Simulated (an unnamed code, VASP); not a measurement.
# MnSn3 in VASP and in the unnamed code

Contents of INCAR:

```
PREC = Accurate
ENCUT = 520
EDIFF = 1E-6
ISMEAR = 0
SIGMA = 0.1
LREAL = False
LASPH = True
NELM = 150
ALGO = Fast
ISIF = 2
LWAVE = False
LCHARG = False
ISPIN = 2
MAGMOM = 0 0 0 4
LORBIT = 11
LMAXMIX = 4
GGA = PE
NBANDS = 40
```

The input KPOINTS:

```
Automatic mesh
0
Gamma
  6 6 6
```

File POSCAR:

```
MnSn3
1.0
    0.0000000000      3.3941074405      3.3941074405
    3.3941074405      0.0000000000      3.3941074405
    3.3941074405      3.3941074405      0.0000000000
Sn Mn
3 1
Direct
    0.2500000000      0.2500000000      0.2500000000
    0.7500000000      0.7500000000      0.7500000000
    0.5000000000      0.5000000000      0.5000000000
    0.0000000000      0.0000000000      0.0000000000
```

Input for the unnamed code:

```yaml
crystal:
  lattice:
    - [0.0, 3.3941074405, 3.3941074405]
    - [3.3941074405, 0.0, 3.3941074405]
    - [3.3941074405, 3.3941074405, 0.0]
  atoms:
    - { symbol: Sn, position: [0.25, 0.25, 0.25] }
    - { symbol: Sn, position: [0.75, 0.75, 0.75] }
    - { symbol: Sn, position: [0.5, 0.5, 0.5] }
    - { symbol: Mn, position: [0.0, 0.0, 0.0], spin: 4.0 }
basis:
  ecutwfc: 420
kpoints:
  mp_grid: { grid: [6, 6, 6] }
hamiltonian:
  xc: pbe
scf:
  occupations: { method: gaussian, width: 0.1 }
  lower_state_search: "off"
output:
  forces: true
  stress: true
  eigenvalues: true
  populations: true
magnetization:
  spin_polarized: true
```

Alike in both runs: task single point; functional PBE; k mesh 6 × 6 × 6; occupations gaussian, width 0.1 eV; collinear spin.

```csv
,VASP,unnamed code
version,VASP 6.6.1,unnamed code
potentials or method,"VASP PAW PBE potentials, release 64 (Sn_d, Mn_pv)","scalar-relativistic, plane waves, PAW"
plane-wave cutoff (eV),520,420
valence electrons in the cell,55,57
```

```csv
,VASP,unnamed code,unnamed code less VASP
gap on the k mesh at the Fermi level (eV),none,none,-
pressure (GPa),18.7,18.8,+0.04
net moment per atom (μB),0.78,0.78,0.000
size of the moment on the site where the two differ most (μB),3.23,3.30,+0.072
```

Site moments also hang on the region over which each program counts them. A gap of «none» marks a metal or a gap that the smearing closes. The functional is the same, so the differences come from potentials, cutoffs and numerics. VASP's potentials hold 55 valence electrons a cell and the unnamed code's 57, so a difference there can come from the potentials and not from the codes.

Time and hardware:

- unnamed code: 15 s of wall time on 1 thread of an Intel Xeon at 2.5 GHz (Skylake/Cascade Lake), started by `dft run input.yaml --threads 1 --pin off --max-ram 2560MiB --backend cpu --events-out ev --progress --plain --runs-dir out`.

Each run was timed once on a host shared with other jobs, which can slow it. A run may also have computed things that aren't shown. The unnamed code was a development build.
